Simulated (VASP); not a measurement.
# In2O3 (P-3m1) in VASP: relaxation of cell and atoms with LDA

Aim: the relaxation of cell and atoms of In2O3 with LDA.

Program: VASP 6.6.1. These are calculated values, not measurements. Logs are shortened: lines on timing, memory, paths and dates and some standing lists are left out, and cuts for length are marked.

**1. The cell of the first run**

Symmetry: P-3m1, No. 164, trigonal system. The conventional cell has a = 3.434 Å, b = 3.434 Å, c = 6.364 Å, α = 90.00°, β = 90.00°, γ = 120.00°. Within 2.8 Å of In (site symmetry 3m) lie 7 O at 2.10 to 2.71 Å. Within 3.3 Å of O (site symmetry -3m) lie 6 In at 2.47 Å and 6 O at 2.95 Å. Within 3.0 Å of O (site symmetry 3m) lie 4 In at 2.10 to 2.71 Å and 6 O at 2.82 to 2.95 Å.

**2. Relaxation of cell and atoms, LDA**

INCAR reads:

```
PREC = Accurate ; ENCUT = 600
EDIFF = 1E-7 ; ISMEAR = -1
SIGMA = 0.02 ; LREAL = False
LASPH = True ; NELM = 80
ALGO = Normal ; ISIF = 3
LWAVE = False ; LCHARG = False
GGA = CA ; IBRION = 2
NSW = 80 ; EDIFFG = -0.005
```

KPOINTS reads:

```
Automatic mesh
0
Gamma
  12 12 4
```

POSCAR reads:

```
In2O3
1.0
    3.4342583715      0.0000000000      0.0000000000
   -1.7171291858      2.9741549929      0.0000000000
    0.0000000000      0.0000000000      6.3643163801
In O
2 3
Direct
    0.3333333333      0.6666666667      0.2315472149
    0.6666666667      0.3333333333      0.7684527851
    0.0000000000      0.0000000000      0.0000000000
    0.3333333333      0.6666666667      0.6577845554
    0.6666666667      0.3333333333      0.3422154446
```

Potentials or basis: VASP PAW LDA potentials, release 64 (In_d, O).

Run with:

```console
$ cat potpaw_LDA.64/In_d/POTCAR potpaw_LDA.64/O/POTCAR > POTCAR
$ mpirun -np 1 vasp_std > vasp.out
```

OUTCAR:

```text
PREC = Accurate
   ENCUT = 600
   EDIFF = 1E-7
   ISMEAR = -1
   LREAL = False
   LASPH = True
   NELM = 80
   ISIF = 3
   GGA = CA
   IBRION = 2
   NSW = 80
   EDIFFG = -0.005

 ion  position               nearest neighbor table
   1  0.333  0.667  0.232-   5 2.10   5 2.10   5 2.10   3 2.47   3 2.47   3 2.47   4 2.71   2 3.55
                             2 3.55   2 3.55   2 3.95   2 3.95   2 3.95
   2  0.667  0.333  0.768-   4 2.10   4 2.10   4 2.10   3 2.47   3 2.47   3 2.47   5 2.71   1 3.55
                             1 3.55   1 3.55   1 3.95   1 3.95   1 3.95
   3  0.000  0.000  0.000-   1 2.47   2 2.47   2 2.47   1 2.47   2 2.47   1 2.47
   4  0.333  0.667  0.658-   2 2.10   2 2.10   2 2.10   1 2.71
   5  0.667  0.333  0.342-   1 2.10   1 2.10   1 2.10   2 2.71

  LATTYP: Found a hexagonal cell.
 ALAT       =     3.4342583715
 C/A-ratio  =     1.8531850815

  Lattice vectors:

 A1 = (   3.4342583715,   0.0000000000,   0.0000000000)
 A2 = (  -1.7171291858,   2.9741549929,   0.0000000000)
 A3 = (   0.0000000000,   0.0000000000,   6.3643163801)

Analysis of symmetry for initial positions (statically):
=====================================================================
 Subroutine PRICEL returns:
 Original cell was already a primitive cell.

 Routine SETGRP: Setting up the symmetry group for a
 hexagonal supercell.

 Subroutine GETGRP returns: Found 12 space group operations
 (whereof 12 operations were pure point group operations)
 out of a pool of 24 trial point group operations.

The static configuration has the point symmetry D_3d.

Analysis of symmetry for dynamics (positions and initial velocities):
=====================================================================
 Subroutine PRICEL returns:
 Original cell was already a primitive cell.

 Routine SETGRP: Setting up the symmetry group for a
 hexagonal supercell.

 Subroutine GETGRP returns: Found 12 space group operations
 (whereof 12 operations were pure point group operations)
 out of a pool of 24 trial point group operations.

The dynamic configuration has the point symmetry D_3d.

 Subroutine INISYM returns: Found 12 space group operations
 (whereof 12 operations are pure point group operations),
 and found     1 'primitive' translations

----------------------------------------------------------------------------------------

                                     Primitive cell

[... 112 lines left out ...]
   EFERMI_NEDOS =   21; number of points for ismear=-14 and -15
   IALGO  =     38    algorithm
   IMIX   =      4    mixing-type and parameters
     AMIX     =   0.40;   BMIX     =  1.00
     AMIX_MAG =   1.60;   BMIX_MAG =  1.00
  volume/ion in A,a.u.               =      13.00        87.74
  Fermi-wavevector in a.u.,A,eV,Ry     =   1.437396  2.716284 28.111076  2.066106
  Thomas-Fermi vector in A             =   2.556478
   LORBIT       =      0    0 simple, 1 ext, 2 COOP (PROOUT), +10 PAW based schemes
   GGA     = CA    functional components
   LHFCALC =     F    Hartree Fock is set to
   AEXX    =    0.0000 exact exchange contribution
   IVDW    =     0    specifies the selected vdW correction
   LEPSILON=     F    determine dielectric tensor
   LRPA    =     F    only Hartree local field effects (RPA)
 conjugate gradient relaxation of ions
 non-spin polarized calculation
  energy-cutoff  :      600.00
  volume of cell :       65.01
 maximum number of plane-waves:      2190
   NGX = 13   NGY = 13   NGZ = 25

--------------------------------------- Ionic step        1  -------------------------------------------

 number of electron      44.0000005 magnetization

 Free energy of the ion-electron system (eV)
  ---------------------------------------------------
  ext. energy  EPLUGINS =         0.00000000
  ---------------------------------------------------
  free energy    TOTEN  =       -30.99767014 eV

  energy without entropy =      -30.99767009  energy(sigma->0) =      -30.99767012

------------------------ aborting loop because EDIFF is reached ----------------------------------------

  FORCE on cell =-STRESS in cart. coord.  units (eV):
  Direction    XX          YY          ZZ          XY          YZ          ZX
  --------------------------------------------------------------------------------------
  -------------------------------------------------------------------------------------
  Total       -4.4561481     -4.4561481     -3.7106749      0.0000000      0.0000000      0.0000000
  in kB     -109.8302255   -109.8302255    -91.4566233      0.0000000      0.0000000      0.0000000
  external PRESSURE =    -103.7056915 kB  Pullay stress =       0.0000000 kB
[... 98 lines left out ...]
  FREE ENERGIE OF THE ION-ELECTRON SYSTEM (eV)
  ---------------------------------------------------
  free  energy   TOTEN  =       -31.1338574251 eV

  energy  without entropy=      -31.1338574251  energy(sigma->0) =      -31.13385743

[... ionic steps 4 to 15 ...]

--------------------------------------- Ionic step       16  -------------------------------------------

 number of electron      43.9999998 magnetization

------------------------ aborting loop because EDIFF is reached ----------------------------------------
[... 73 lines left out ...]
--------------------------------------- Ionic step       18  -------------------------------------------

 number of electron      43.9999998 magnetization

 Free energy of the ion-electron system (eV)
  ---------------------------------------------------
  ext. energy  EPLUGINS =         0.00000000
  ---------------------------------------------------
  free energy    TOTEN  =       -31.17467562 eV

  energy without entropy =      -31.17467562  energy(sigma->0) =      -31.17467562

 E-fermi :   6.7848     XC(G=0): -12.1270

 val. band max:        6.3318598701   @ k =   0.3333   0.3333   0.0000
 cond. band min:       7.1445456316   @ k =   0.0000   0.0000   0.0000
 fundamental gap:      0.8126857615
 Fermi energy:         6.7848415678

 k-point     1 :       0.0000    0.0000    0.0000
  band No.  band energies     occupation
      1     -11.6036      2.00000
      2     -10.4853      2.00000
      3      -9.6349      2.00000
      4      -6.3096      2.00000
      5      -6.3096      2.00000
      6      -6.2733      2.00000
[... 685 lines left out ...]
     25      12.6977      0.00000
     26      14.9115      0.00000

 [... further k-points ...]
[... 5 lines left out ...]
  --------------------------------------------------------------------------------------
  -------------------------------------------------------------------------------------
  Total       -0.0050345     -0.0050345      0.0052721      0.0000000      0.0000000      0.0000000
  in kB       -0.1350448     -0.1350448      0.1414180      0.0000000      0.0000000      0.0000000
  external PRESSURE =      -0.0428905 kB  Pullay stress =       0.0000000 kB
[... 20 lines left out ...]
  FREE ENERGIE OF THE ION-ELECTRON SYSTEM (eV)
  ---------------------------------------------------
  free  energy   TOTEN  =       -31.1746756225 eV

  energy  without entropy=      -31.1746756225  energy(sigma->0) =      -31.17467562

 reached required accuracy - stopping structural energy minimisation
```

OSZICAR:

```text
N       E                     dE             d eps       ncg     rms          rms(c)
DAV:   1     0.502636873813E+03    0.50264E+03   -0.24161E+04  3588   0.263E+03
DAV:   2     0.390811717585E+02   -0.46356E+03   -0.45239E+03  3864   0.564E+02
[... 182 lines left out ...]
  17 F= -.31174667E+02 E0= -.31174667E+02  d E =0.521148E-05
       N       E                     dE             d eps       ncg     rms          rms(c)
DAV:   1    -0.311747218770E+02   -0.54460E-04   -0.29425E-03  5412   0.705E-01    0.644E-02
DAV:   2    -0.311746819074E+02    0.39970E-04   -0.16348E-04  5028   0.166E-01    0.152E-02
DAV:   3    -0.311746762973E+02    0.56100E-05   -0.14450E-05  4940   0.868E-02    0.748E-03
DAV:   4    -0.311746756142E+02    0.68308E-06   -0.30247E-06  5312   0.328E-02    0.643E-03
DAV:   5    -0.311746756225E+02   -0.82246E-08   -0.42629E-07  3278   0.583E-03
  18 F= -.31174676E+02 E0= -.31174676E+02  d E =-.305739E-05
```

It took 51 min on 1 thread of Intel Xeon 8259CL, shared host; peak memory 0.27 GiB.

Results:

| Quantity | Value |
| --- | --- |
| Free energy | -31.1747 eV |
| Relaxed volume | 11.95 Å³/atom |
| Relaxed cell | a = 3.406 Å, b = 3.406 Å, c = 5.947 Å, α = 90.00°, β = 90.00°, γ = 120.00° |
| Space group after relaxing (to 0.1 Å) | P-3m1 (No. 164) |
| Energy gained by relaxing | 35.4 meV/atom |
| Ionic steps | 18 |
| Pressure after relaxing | 0.0 GPa |
| Band gap on the k mesh | 0.81 eV (least direct gap 0.90 eV) |

Forces on the atoms (eV/Å):
```
In   0.000  0.000 -0.002
In   0.000  0.000  0.002
O    0.000  0.000  0.000
O    0.000  0.000  0.003
O    0.000  0.000 -0.003
```

Step by step:
| step | energy change (eV) | largest force (eV/Å) | pressure (GPa) | volume (Å³) |
| --- | --- | --- | --- | --- |
| 1 | 0.0000 | 0.2420 | -10.37 | 65.01 |
| 2 | 0.0246 | 0.8471 | 13.59 | 57.40 |
| 3 | -0.1362 | 0.2292 | -0.47 | 61.18 |
| 4 | -0.1362 | 0.2398 | -0.23 | 61.10 |
| 5 | -0.1500 | 0.1363 | 0.04 | 60.62 |
| 6 | -0.1524 | 0.3108 | 0.25 | 60.32 |
| 7 | -0.1627 | 0.2636 | -0.13 | 60.22 |
| 8 | -0.1754 | 0.0903 | -0.80 | 59.88 |
| 9 | -0.1756 | 0.1154 | -0.77 | 59.93 |
| 10 | -0.1718 | 0.1627 | 2.09 | 59.12 |
| 11 | -0.1767 | 0.0289 | 0.15 | 59.66 |
| 12 | -0.1769 | 0.0215 | -0.03 | 59.74 |
| 13 | -0.1769 | 0.0199 | -0.08 | 59.76 |
| 14 | -0.1769 | 0.0204 | -0.07 | 59.76 |
| 15 | -0.1770 | 0.0061 | 0.04 | 59.72 |
| 16 | -0.1770 | 0.0066 | 0.05 | 59.72 |
| 17 | -0.1770 | 0.0095 | -0.07 | 59.75 |
| 18 | -0.1770 | 0.0029 | 0.00 | 59.73 |

Final structure:
```yaml
crystal:
  lattice:
    - [3.40555, 0.00000, 0.00000]
    - [-1.70278, 2.94930, 0.00000]
    - [0.00000, 0.00000, 5.94683]
  atoms:
    - { symbol: In, position: [0.33333, 0.66667, 0.23861] }
    - { symbol: In, position: [0.66667, 0.33333, 0.76139] }
    - { symbol: O, position: [0.00000, 0.00000, 0.00000] }
    - { symbol: O, position: [0.33333, 0.66667, 0.65205] }
    - { symbol: O, position: [0.66667, 0.33333, 0.34795] }
```

Caveat: spin-orbit coupling is left out, which moves the levels of the heavy elements.
